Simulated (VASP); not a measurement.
Set up this calculation in VASP 6.6.1, as the native input.

| Quantity | Value |
| --- | --- |
| Task | single point |
| Functional | HSE06 |
| Potentials or basis | VASP PAW PBE potentials, release 64 (B, As) |
| Cutoff | 520 eV |
| k mesh | 6 × 6 × 6 |
| Occupations | gaussian, width 0.01 eV |
| Spin | no spin polarisation |
| Dipole correction | no |
| Grid for exact exchange (PRECFOCK) | Normal |
| Further INCAR settings | ALGO = Normal; EDIFF = 1e-06; NBANDS = 11 |
| Share of exact exchange | 0.25 |
| Screening parameter | 0.2079 1/Å |

BAs:

```xyz
2
Lattice="-0.0359 2.3919 2.3919 2.3919 -0.0359 2.3919 2.3560 2.3560 0.0000" Properties=species:S:1:pos:R:3 pbc="T T T"
B     0.0000    0.0000   -0.0058
As    1.1780    1.1780    1.2017
```

This cell differs from its parent crystal: shear xy strain -3.0%.

The input as run:

POSCAR

```
BAs
1.0
   -0.0358780141      2.3918676074      2.3918676074
    2.3918676074     -0.0358780141      2.3918676074
    2.3559895933      2.3559895933      0.0000000000
B As
1 1
Direct
   -0.0012130161     -0.0012130161      0.0012130161
    0.2512130161      0.2512130161      0.2487869839
```

INCAR.step1

```
PREC = Accurate
ENCUT = 520
EDIFF = 1E-5
ISMEAR = 0
SIGMA = 0.01
LREAL = False
LASPH = True
NELM = 80
ALGO = Normal
ISIF = 2
LWAVE = True
GGA = PE
NBANDS = 11
```

INCAR.step2

```
PREC = Accurate
ENCUT = 520
EDIFF = 1E-6
ISMEAR = 0
SIGMA = 0.01
LREAL = False
LASPH = True
NELM = 80
ALGO = Normal
ISIF = 2
LWAVE = False
LCHARG = True
GGA = PE
LHFCALC = True
HFSCREEN = 0.2079
PRECFOCK = Normal
LELF = True
LVHAR = True
ISTART = 1
NBANDS = 11
```

KPOINTS

```
Automatic mesh
0
Gamma
  6 6 6
```

Potentials or basis: VASP PAW PBE potentials, release 64 (B, As).

Run with:

```console
$ cat potpaw_PBE.64/B/POTCAR potpaw_PBE.64/As/POTCAR > POTCAR
$ cp INCAR.step1 INCAR
$ mpirun -np 1 vasp_std > vasp.out
$ cp INCAR.step2 INCAR
$ mpirun -np 1 vasp_std > vasp.out
```

Results of the run:

The pressure is -1.1 GPa, the largest force is 0.009 eV/Å and the band gap on the k mesh is 1.68 eV (least direct gap 3.75 eV).

Caveat: the cell differs from its parent crystal (shear xy strain -3.0%); the PAW data sets were made with another functional, which shifts forces and pressure a little.

Wall time 40 min on 1 thread of Intel Xeon 8259CL, with other jobs on the host, peak memory 0.28 GiB.
